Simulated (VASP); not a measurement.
The system is NaF.

```
Na F
1.0
     3.88161    0.00000    0.00000
    -1.94080    3.36157    0.00000
     0.00000    0.00000    4.54542
Na F
2 2
Direct
  0.33333 0.66667 0.25000
  0.66667 0.33333 0.75000
  0.66667 0.33333 0.25000
  0.33333 0.66667 0.75000
```

This cell differs from its parent crystal: epitaxial xy strain +0.3%.

Program: VASP 6.6.1. Alike in all runs: task single point; potentials or basis VASP PAW PBE potentials, release 64 (Na_pv, F); no spin polarisation; cell as given; cutoff (eV) 520.

**Question.** Order these runs on this cell by their band gap on the k mesh, lowest first.
A. level PBE; k mesh 12 × 12 × 6; smearing fermi-dirac 0.02 eV
B. level HSE06; k mesh 6 × 6 × 4; smearing gaussian 0.01 eV; grid for exact exchange (PRECFOCK) Normal; share of exact exchange 0.25; screening parameter 0.2079 1/Å
C. level r2SCAN; k mesh 12 × 12 × 6; smearing gaussian 0.01 eV

**Answer.** A (5.66 eV), C (6.33 eV), B (7.70 eV).

A k mesh can miss the band edges.

Wall time of the runs with 4 atoms in the input: PBE single point, 40 s; r2SCAN single point, 2.5 min; HSE06 single point, 51 min. They ran on one MPI rank of Intel Xeon 6975P-C (Granite Rapids). Launch command: `mpirun -np 1 vasp_std > vasp.out`. This isn't a like-for-like benchmark. The hosts were shared with other jobs.
